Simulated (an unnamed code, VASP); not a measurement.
**One calculation of WS2, two programs**

Contents of POSCAR:

```
WS2
1.0
    3.1699463127      0.0000000000      0.0000000000
   -1.5849731563      2.7452540355      0.0000000000
    0.0000000000      0.0000000000     12.4910707260
W S
2 4
Direct
    0.3333333333      0.6666666667      0.2500000000
    0.6666666667      0.3333333333      0.7500000000
    0.6666666667      0.3333333333      0.3751079121
    0.6666666667      0.3333333333      0.1248920879
    0.3333333333      0.6666666667      0.8751079121
    0.3333333333      0.6666666667      0.6248920879
```

The input INCAR.step1:

```
SYSTEM = WS2
  PREC = Accurate
  ENCUT = 520
  ISMEAR = 0
  SIGMA = 0.01
  LREAL = .False.
  LASPH = .True.
  NELM = 80
  NBANDS = 35
  GGA = PE
  ALGO = Normal
  EDIFF = 1E-4
  LWAVE = .True.
  LCHARG = .False.
```

The input INCAR.step2:

```
SYSTEM = WS2
  PREC = Accurate
  ENCUT = 520
  EDIFF = 1E-6
  ISMEAR = 0
  SIGMA = 0.01
  LREAL = .False.
  LASPH = .True.
  NELM = 80
  ALGO = Normal
  ISIF = 2
  LWAVE = .False.
  LCHARG = .False.
  METAGGA = R2SCAN
  LMIXTAU = .True.
  NBANDS = 35
  ISTART = 1
```

Contents of KPOINTS:

```
regular mesh
0
Gamma
  12 12 2
  0 0 0
```

Input for the unnamed code:

```yaml
crystal:
  lattice:
    - [3.1699463127, 0.0, 0.0]
    - [-1.5849731563, 2.7452540355, 0.0]
    - [0.0, 0.0, 12.491070726]
  atoms:
    - { symbol: W, position: [0.3333333333, 0.6666666667, 0.25] }
    - { symbol: W, position: [0.6666666667, 0.3333333333, 0.75] }
    - { symbol: S, position: [0.6666666667, 0.3333333333, 0.3751079121] }
    - { symbol: S, position: [0.6666666667, 0.3333333333, 0.1248920879] }
    - { symbol: S, position: [0.3333333333, 0.6666666667, 0.8751079121] }
    - { symbol: S, position: [0.3333333333, 0.6666666667, 0.6248920879] }
kpoints:
  mp_grid: { grid: [12, 12, 2] }
  band_path:
    path:
      - [0.0, 0.0, 0.0]
      - [0.5, 0.0, 0.0]
      - [0.3333333333, 0.3333333333, 0.0]
      - [0.0, 0.0, 0.5]
      - [0.5, 0.0, 0.5]
      - [0.3333333333, 0.3333333333, 0.5]
      - [0.171875, 0.174479, 0.0]
    npoints: 1
hamiltonian:
  xc: r2scan
scf:
  occupations: { method: fixed }
  n_extra_bands: 5
output:
  forces: true
  stress: true
  eigenvalues: true
```

Alike in both runs: task single point; functional r2SCAN; k mesh 12 × 12 × 2; no spin polarisation.

|  | VASP | unnamed code |
| --- | --- | --- |
| version | VASP 6.6.1 | unnamed code |
| potentials or method | VASP PAW PBE potentials, release 64 (W_sv, S) | plane waves, PAW |
| plane-wave cutoff (eV) | 520 | 500 |
| occupations | gaussian, width 0.01 eV | fixed |
| valence electrons in the cell | 52 | 52 |

```tsv
	VASP	unnamed code	unnamed code less VASP
gap on the k mesh at the Fermi level (eV)	1.17	1.16	-0.012
pressure (GPa)	1.4	1.2	-0.19
traceless stress, the component that is largest in VASP (GPa)	-0.18	-0.13	+0.059
rms of the force components (eV/Å)	0.014	0.025	+0.0106
```

VASP's potentials were made for PBE, not for r2SCAN. Atom by atom the forces differ by 0.011 eV/Å (rms over components).

Neither program's run includes spin-orbit coupling.

Run times:

|  | unnamed code | VASP |
| --- | --- | --- |
| wall time | 8.9 s | not given |
| run on | 2 threads | 1 core |
| processor | Arm Neoverse V2 | Intel Xeon Platinum 8488C (Sapphire Rapids) |
| launch command | `dft run input.yaml --threads 2 --pin off --max-ram 3686MiB --backend cpu --events-out ev --progress --plain --runs-dir out` | `mpirun -np 1 vasp_std > vasp.out` |

Each time is that of a single run on a host shared with other jobs, which can slow it. A time includes anything else that the run computed. The unnamed code was a development build.
